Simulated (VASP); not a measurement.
# InReSb2Te (Cm) in VASP: single point with PBE

Aim: the single point of InReSb2Te with PBE.

Everything below comes from runs of VASP 6.6.1. Logs are shortened: lines on timing, memory, paths and dates and some standing lists are left out, and cuts for length are marked.

## 1. The cell of the first run

It takes space group Cm (No. 8, monoclinic). The conventional cell has a = 7.695 Å, b = 4.574 Å, c = 8.119 Å, α = 90.00°, β = 92.47°, γ = 90.00°. Within 3.9 Å of In (site symmetry m) lie 3 Re at 2.99 to 3.11 Å and 3 Te at 3.13 to 3.61 Å and 3 Sb at 3.19 to 3.21 Å. Within 3.4 Å of Re (site symmetry m) lie 4 Sb at 2.61 to 2.62 Å and 3 In at 2.99 to 3.11 Å. Sb (site symmetry m) has 1 Re at 2.61 Å and 3 Te at 3.07 to 3.08 Å and 3 Sb at 3.48 to 3.53 Å within 3.6 Å. Within 3.6 Å of Sb (site symmetry m) lie 3 Re at 2.61 to 2.62 Å and 3 In at 3.19 to 3.21 Å and 3 Sb at 3.48 to 3.53 Å. Te (site symmetry m) has 5 Sb at 3.07 to 4.13 Å and 3 In at 3.13 to 3.61 Å within 4.2 Å.

The cell was generated, and may not be a known phase.

## 2. Single point, PBE

INCAR reads:

```
PREC     = Accurate       # precision mode
ENCUT    = 600            # plane-wave cutoff, eV
EDIFF    = 1E-6           # SCF threshold, eV
ISMEAR   = 0              # smearing method
SIGMA    = 0.2            # smearing width, eV
LREAL    = F              # projectors in reciprocal space
LASPH    = T              # aspherical terms in the spheres
NELM     = 120            # most SCF steps
ALGO     = Normal         # electronic algorithm
ISIF     = 2              # what is computed and relaxed
LWAVE    = F              # write WAVECAR
LCHARG   = F              # write CHGCAR
GGA      = PE             # functional
NBANDS   = 26             # bands
GGA_COMPAT= F
```

KPOINTS reads:

```
Automatic mesh
0
Gamma
  4 4 2
```

POSCAR reads:

```
InReSb2Te
1.0
    3.8454704371     -2.2870791341      0.1186049398
    3.8454704371      2.2870791341      0.1186049398
    0.0996023913      0.0000000000      8.1181298551
In Re Sb Te
1 1 2 1
Direct
    0.0247686022      0.0247686022     -0.0345996751
    0.3593818160      0.3593818160      0.7644168202
    0.3801965992      0.3801965992      0.4432433558
    0.6992938182      0.6992938182      0.7346597227
    0.7280822144      0.7280822144      0.2415797564
```

Potentials or basis: VASP PAW PBE potentials, release 64 (In_d, Re, Sb, Te).

Started as:

```
$ cat potpaw_PBE.64/In_d/POTCAR potpaw_PBE.64/Re/POTCAR potpaw_PBE.64/Sb/POTCAR potpaw_PBE.64/Te/POTCAR > POTCAR
$ mpirun -np 1 vasp_std > vasp.out
```

OUTCAR:

```text
PREC = Accurate
   ENCUT = 600
   EDIFF = 1E-6
   ISMEAR = 0
   LREAL = F
   LASPH = T
   NELM = 120
   ISIF = 2
   GGA = PE

 ion  position               nearest neighbor table
   1  0.025  0.025  0.965-   2 2.99   2 3.11   2 3.11   5 3.13   4 3.19   4 3.21   4 3.21   5 3.61
                             5 3.61
   2  0.359  0.359  0.764-   3 2.61   4 2.61   4 2.61   4 2.62   1 2.99   1 3.11   1 3.11
   3  0.380  0.380  0.443-   2 2.61   5 3.07   5 3.07   5 3.08   4 3.48   4 3.53   4 3.53
   4  0.699  0.699  0.735-   2 2.61   2 2.61   2 2.62   1 3.19   1 3.21   1 3.21   3 3.48   3 3.53
                             3 3.53
   5  0.728  0.728  0.242-   3 3.07   3 3.07   3 3.08   1 3.13   1 3.61   1 3.61

  LATTYP: Found a base centered monoclinic cell.
 ALAT       =     7.6945981089
 B/A-ratio  =     0.5944635709
 C/A-ratio  =     1.0551221434
 COS(beta)  =    -0.0430881608

  Lattice vectors:

 A1 = (  -3.8454704371,   2.2870791341,  -0.1186049398)
 A2 = (  -3.8454704371,  -2.2870791341,  -0.1186049398)
 A3 = (   0.0996023913,   0.0000000000,   8.1181298551)

Analysis of symmetry for initial positions (statically):
=====================================================================
 Subroutine PRICEL returns:
 Original cell was already a primitive cell.

 Routine SETGRP: Setting up the symmetry group for a
 base centered monoclinic supercell.

 Subroutine GETGRP returns: Found  2 space group operations
 (whereof  2 operations were pure point group operations)
 out of a pool of  4 trial point group operations.

The static configuration has the point symmetry C_1h.

Analysis of symmetry for dynamics (positions and initial velocities):
=====================================================================
 Subroutine PRICEL returns:
 Original cell was already a primitive cell.

 Routine SETGRP: Setting up the symmetry group for a
 base centered monoclinic supercell.

 Subroutine GETGRP returns: Found  2 space group operations
 (whereof  2 operations were pure point group operations)
 out of a pool of  4 trial point group operations.

The dynamic configuration has the point symmetry C_1h.

 Subroutine INISYM returns: Found  2 space group operations
 (whereof  2 operations are pure point group operations),
 and found     1 'primitive' translations

----------------------------------------------------------------------------------------

                                     Primitive cell

  volume of cell :     142.7422

  direct lattice vectors                    reciprocal lattice vectors
     3.845470437 -2.287079134  0.118604940     0.130072325 -0.218619458 -0.001595874
     3.845470437  2.287079134  0.118604940     0.130072325  0.218619458 -0.001595874
     0.099602391  0.000000000  8.118129855    -0.003800683  0.000000000  0.123227711

  length of vectors
     4.475761497  4.475761497  8.118740849     0.254393050  0.254393050  0.123286309

  position of ions in fractional coordinates (direct lattice)
     0.024768602  0.024768602  0.965400325
     0.359381816  0.359381816  0.764416820
     0.380196599  0.380196599  0.443243356
     0.699293818  0.699293818  0.734659723
     0.728082214  0.728082214  0.241579756

  ion indices of the primitive-cell ions
   primitive index   ion index
                 1           1
                 2           2
                 3           3
                 4           4
                 5           5

----------------------------------------------------------------------------------------

 KPOINTS: Automatic mesh

Automatic generation of k-mesh.
 Grid dimensions read from file:
 generate k-points for:    4    4    2

 Generating k-lattice:

  Cartesian coordinates                     Fractional coordinates (reciprocal lattice)
     0.032518081 -0.054654864 -0.000398969     0.250000000 -0.000000000  0.000000000
     0.032518081  0.054654864 -0.000398969    -0.000000000  0.250000000  0.000000000
    -0.001900342  0.000000000  0.061613855     0.000000000  0.000000000  0.500000000

  Length of vectors
     0.063598262  0.063598262  0.061643154

  Shift w.r.t. Gamma in fractional coordinates (k-lattice)
     0.000000000  0.000000000  0.000000000

 Subroutine IBZKPT returns following result:
 ===========================================

 Found     14 irreducible k-points:

 Following reciprocal coordinates:
            Coordinates               Weight
  0.000000  0.000000  0.000000      1.000000
  0.250000 -0.000000  0.000000      4.000000
  0.500000 -0.000000  0.000000      2.000000
  0.250000  0.250000  0.000000      2.000000
  0.500000  0.250000  0.000000      4.000000
 -0.250000  0.250000  0.000000      2.000000
  0.500000  0.500000  0.000000      1.000000
  0.000000  0.000000  0.500000      1.000000
  0.250000 -0.000000  0.500000      4.000000
  0.500000 -0.000000  0.500000      2.000000
  0.250000  0.250000  0.500000      2.000000
  0.500000  0.250000  0.500000      4.000000
 -0.250000  0.250000  0.500000      2.000000
  0.500000  0.500000  0.500000      1.000000
   k-points           NKPTS =     14   k-points in BZ     NKDIM =     14   number of bands    NBANDS=     26
   number of dos      NEDOS =    301   number of ions     NIONS =      5
   total plane-waves  NPLWV =  90720
   dimension x,y,z NGX =    36 NGY =   36 NGZ =   70
   dimension x,y,z NGXF=    72 NGYF=   72 NGZF=  140
   ions per type =               1   1   2   1
   NGX,Y,Z   is equivalent  to a cutoff of  13.37, 13.37, 14.33 a.u.
   NGXF,Y,Z  is equivalent  to a cutoff of  26.74, 26.74, 28.67 a.u.
 SYSTEM =  unknown system
   PREC   = accura    normal or accurate (medium, high low for compatibility)
   ISTART =      0    job   : 0-new  1-cont  2-samecut
   ICHARG =      2    charge: 1-file 2-atom 10-const
   ISPIN  =      1    spin polarized calculation?
   LNONCOLLINEAR =      F non collinear calculations
   LSORBIT =      F    spin-orbit coupling
   LASPH  =      T    aspherical Exc in radial PAW
   ENCUT  =  600.0 eV  44.10 Ry    6.64 a.u.   8.94  8.94 16.22*2*pi/ulx,y,z
   NELM   =    120;   NELMIN=  2; NELMDL= -5     # of ELM steps
   EDIFF  = 0.1E-05   stopping-criterion for ELM
   LREAL  =      F    real-space projection
   EDIFFG = 0.1E-04   stopping-criterion for IOM
   NSW    =      0    number of steps for IOM
   IBRION =     -1    ionic relax: 0-MD 1-quasi-New 2-CG
   NFREE  =      0    steps in history (QN), initial steepest desc. (CG)
   ISIF   =      2    stress and relaxation
   ISYM   =      2    0-nonsym 1-usesym 2-fastsym
   POTIM  = 0.5000    time-step for ionic-motion
   TEBEG  =    0.0;   TEEND  =   0.0 temperature during run
   PSTRESS=    0.0 pullay stress
   NELECT =      36.0000    total number of electrons
   NUPDOWN=      -1.0000    fix difference up-down
   EMIN   =  10.00;   EMAX   =-10.00  energy-range for DOS
   EFERMI =   0.00;   METHOD = LEGACY
   ISMEAR =     0;   SIGMA  =   0.20  broadening in eV -4-tet -1-fermi 0-gaus
   EFERMI_NEDOS =   21; number of points for ismear=-14 and -15
   IALGO  =     38    algorithm
   IMIX   =      4    mixing-type and parameters
     AMIX     =   0.40;   BMIX     =  1.00
     AMIX_MAG =   1.60;   BMIX_MAG =  1.00
  volume/ion in A,a.u.               =      28.55       192.65
  Fermi-wavevector in a.u.,A,eV,Ry     =   1.034328  1.954596 14.555978  1.069834
  Thomas-Fermi vector in A             =   2.168618
   LORBIT       =      0    0 simple, 1 ext, 2 COOP (PROOUT), +10 PAW based schemes
   GGA     = PE    functional components
   LHFCALC =     F    Hartree Fock is set to
   AEXX    =    0.0000 exact exchange contribution
   IVDW    =     0    specifies the selected vdW correction
   LEPSILON=     F    determine dielectric tensor
   LRPA    =     F    only Hartree local field effects (RPA)
 non-spin polarized calculation
 Gauss-broadening in eV      SIGMA  =   0.20
  energy-cutoff  :      600.00
  volume of cell :      142.74
 maximum number of plane-waves:      4794
   NGX = 17   NGY = 17   NGZ = 33

 number of electron      35.9999996 magnetization

 Free energy of the ion-electron system (eV)
  ---------------------------------------------------
  ext. energy  EPLUGINS =         0.00000000
  ---------------------------------------------------
  free energy    TOTEN  =       -24.48225496 eV

  energy without entropy =      -24.41989402  energy(sigma->0) =      -24.45107449

 E-fermi :   6.3019     XC(G=0):  -9.7289

 val. band max:        6.2053708458   @ k =   0.2500  -0.0000   0.5000
 cond. band min:       6.3208615581   @ k =  -0.2500   0.2500   0.5000
 fundamental gap:      0.1154907123
 Fermi energy:         6.3018844759

 k-point     1 :       0.0000    0.0000    0.0000
  band No.  band energies     occupation
      1      -8.0757      2.00000
      2      -8.0633      2.00000
      3      -8.0574      2.00000
      4      -8.0157      2.00000
      5      -8.0142      2.00000
      6      -6.1177      2.00000
[... 18 lines left out ...]
     25      10.5150      0.00000
     26      10.5906      0.00000

 k-point     2 :       0.2500   -0.0000    0.0000
  band No.  band energies     occupation
      1      -8.0877      2.00000
      2      -8.0690      2.00000
      3      -8.0507      2.00000
      4      -8.0215      2.00000
      5      -8.0018      2.00000
      6      -5.7043      2.00000
[... 18 lines left out ...]
     25      10.4207      0.00000
     26      11.1070      0.00000

 k-point     3 :       0.5000   -0.0000    0.0000
  band No.  band energies     occupation
      1      -8.1016      2.00000
      2      -8.0702      2.00000
      3      -8.0458      2.00000
      4      -8.0263      2.00000
      5      -7.9885      2.00000
      6      -5.0748      2.00000
[... 282 lines left out ...]
 k-point    13 :      -0.2500    0.2500    0.5000
  band No.  band energies     occupation
      1      -8.0924      2.00000
      2      -8.0795      2.00000
      3      -8.0432      2.00000
      4      -8.0179      2.00000
      5      -7.9997      2.00000
      6      -5.0497      2.00000
[... 18 lines left out ...]
     25      11.5850      0.00000
     26      11.8971      0.00000

 k-point    14 :       0.5000    0.5000    0.5000
  band No.  band energies     occupation
      1      -8.1131      2.00000
      2      -8.0650      2.00000
      3      -8.0554      2.00000
      4      -8.0164      2.00000
      5      -7.9839      2.00000
      6      -4.9699      2.00000
[... 18 lines left out ...]
     25      10.6631      0.00000
     26      11.5392      0.00000

------------------------ aborting loop because EDIFF is reached ----------------------------------------

  FORCE on cell =-STRESS in cart. coord.  units (eV):
  Direction    XX          YY          ZZ          XY          YZ          ZX
  --------------------------------------------------------------------------------------
  -------------------------------------------------------------------------------------
  Total        0.0488026     -0.0681810     -0.0578929      0.0000000      0.0000000     -0.0779953
  in kB        0.5477743     -0.7652817     -0.6498058      0.0000000      0.0000000     -0.8754412
  external PRESSURE =      -0.2891044 kB  Pullay stress =       0.0000000 kB

 VOLUME and BASIS-vectors are now :
 -----------------------------------------------------------------------------
  energy-cutoff  :      600.00
  volume of cell :      142.74
      direct lattice vectors                 reciprocal lattice vectors
     3.845470437 -2.287079134  0.118604940     0.130072325 -0.218619458 -0.001595874
     3.845470437  2.287079134  0.118604940     0.130072325  0.218619458 -0.001595874
     0.099602391  0.000000000  8.118129855    -0.003800683  0.000000000  0.123227711

 POSITION                                       TOTAL-FORCE (eV/Angst)
 -----------------------------------------------------------------------------------
      0.28665      0.00000      7.84312         0.001970      0.000000     -0.056107
      2.84012      0.00000      6.29088        -0.038215      0.000000      0.001873
      2.96822      0.00000      3.68849        -0.037060      0.000000      0.028375
      5.45140      0.00000      6.12994         0.028471      0.000000     -0.044286
      5.62370      0.00000      2.13388         0.044833      0.000000      0.070145
 -----------------------------------------------------------------------------------
    total drift:                               -0.000547      0.000000      0.000736

  FREE ENERGIE OF THE ION-ELECTRON SYSTEM (eV)
  ---------------------------------------------------
  free  energy   TOTEN  =       -24.4822549618 eV

  energy  without entropy=      -24.4198940186  energy(sigma->0) =      -24.45107449
```

It took 88 s on 1 thread of Intel Xeon 8481C, shared host; peak memory 0.34 GiB.

Results:

* Free energy: -24.4823 eV
* Pressure: 0.0 GPa
* Largest force: 0.083 eV/Å
* Band gap on the k mesh: zero (bands 18 and 19 overlap by 1.37 eV)

Forces in eV/Å, atoms in the order of the input:
```
In   0.002  0.000 -0.056
Re  -0.038  0.000  0.002
Sb  -0.037  0.000  0.028
Sb   0.028  0.000 -0.044
Te   0.045  0.000  0.070
```

Caveat: the k points lie up to 0.40 Å⁻¹ apart, too coarse for converged energies and pressures of a metal; spin-orbit coupling is left out, which moves the levels of the heavy elements.

The gap in the log of VASP goes by the Fermi energy; the results here count the filled bands.